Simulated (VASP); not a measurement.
Write the native input for VASP 6.6.1 that does the following.

| Item | Value |
| --- | --- |
| Task | single point |
| Functional | PBE |
| Potentials or basis | VASP PAW PBE potentials, release 64 (Zr_sv, Ti_sv, Ge_d) |
| Cutoff | 500 eV |
| k mesh | 4 × 4 × 4 |
| Occupations | gaussian, width 0.1 eV |
| Spin | no spin polarisation |
| Dipole correction | no |
| Further INCAR settings | ALGO = Normal; EDIFF = 1e-06; NBANDS = 92 |

The structure of Zr3TiGe8 lies in POSCAR:

```
Zr3TiGe8
1.0
    4.5755001660     -4.4822224301      0.0000000000
    4.5755001660      4.4822224301      0.0000000000
    0.0000000000      0.0000000000      5.2085966871
Zr Ti Ge
3 1 8
Direct
    0.0000000000      0.0000000000      0.0000000000
    0.0000000000      0.5000000000      0.2486624811
    0.5000000000      0.0000000000      0.7513375189
    0.5000000000      0.5000000000      0.5000000000
    0.8343986631      0.1656013369      0.5000000000
    0.3394562661      0.6605437339      0.0000000000
    0.1656013369      0.8343986631      0.5000000000
    0.6605437339      0.3394562661      0.0000000000
    0.1696487706      0.3406176328      0.7454909350
    0.6593823672      0.8303512294      0.2545090650
    0.8303512294      0.6593823672      0.7454909350
    0.3406176328      0.1696487706      0.2545090650
```

One way to write it, as run:

INCAR

```
PREC = Accurate
ENCUT = 500
EDIFF = 1E-6
ISMEAR = 0
SIGMA = 0.1
LREAL = False
LASPH = True
NELM = 120
ALGO = Normal
ISIF = 2
LWAVE = False
LCHARG = True
GGA = PE
LELF = True
LVHAR = True
NBANDS = 92
GGA_COMPAT = False
```

KPOINTS

```
regular mesh
0
Gamma
  4 4 4
```

Potentials or basis: VASP PAW PBE potentials, release 64 (Zr_sv, Ti_sv, Ge_d).

Launch:

```bash
$ cat potpaw_PBE.64/Zr_sv/POTCAR potpaw_PBE.64/Ti_sv/POTCAR potpaw_PBE.64/Ge_d/POTCAR > POTCAR
$ mpirun -np 1 vasp_std > vasp.out
```

Results of the run:

```yaml
Pressure: 0.1 GPa
Largest_force: 0.019 eV/Å
Band_gap_on_the_k_mesh: zero (bands 80 and 81 overlap by 1.32 eV)
```

Run time: 9.5 min on 1 thread of Oxide Virtual Turin-like Processor, on a shared host, peak memory 0.44 GiB.
